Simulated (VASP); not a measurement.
Wanted: the native input for a VASP 6.6.1 run.

- Task: single point
- Functional: LDA
- Potentials or basis: VASP PAW LDA potentials, release 64 (Pd)
- Cutoff: 500 eV
- k mesh: 21 × 21 × 21
- Occupations: fermi-dirac, width 0.08 eV
- Spin: no spin polarisation
- Dipole correction: no
- Further INCAR settings: ALGO = Normal; EDIFF = 1e-06; NBANDS = 11

The structure of Pd lies in POSCAR:

```
Pd
1.0
   -1.2928863547      1.2928863547      1.2928863547
    1.2928863547     -1.2928863547      1.2928863547
    1.2928863547      1.2928863547     -1.2928863547
Pd
1
Direct
    0.0000000000      0.0000000000      0.0000000000
```

This isn't the form of Pd at room conditions, which is fcc.

These files were run (other wordings do the same):

INCAR

```
PREC = Accurate
ENCUT = 500
EDIFF = 1E-6
ISMEAR = -1
SIGMA = 0.08
LREAL = False
LASPH = True
NELM = 120
ALGO = Normal
ISIF = 2
LWAVE = False
LCHARG = True
GGA = CA
LELF = True
LVHAR = True
NBANDS = 11
GGA_COMPAT = False
```

KPOINTS

```
Automatic mesh
0
Gamma
  21 21 21
```

Potentials or basis: VASP PAW LDA potentials, release 64 (Pd).

The run is started by

```bash
$ cat potpaw_LDA.64/Pd/POTCAR > POTCAR
$ mpirun -np 1 vasp_std > vasp.out
```

It gave:

- Pressure: 401.9 GPa
- Band gap on the k mesh: zero (bands 5 and 6 overlap by 4.28 eV)

Caveat: the cell stands under pressure.

Run time: 19 s on 1 thread of Intel(R) Xeon(R) Processor (Emerald Rapids) (shared host), peak memory 0.13 GiB.
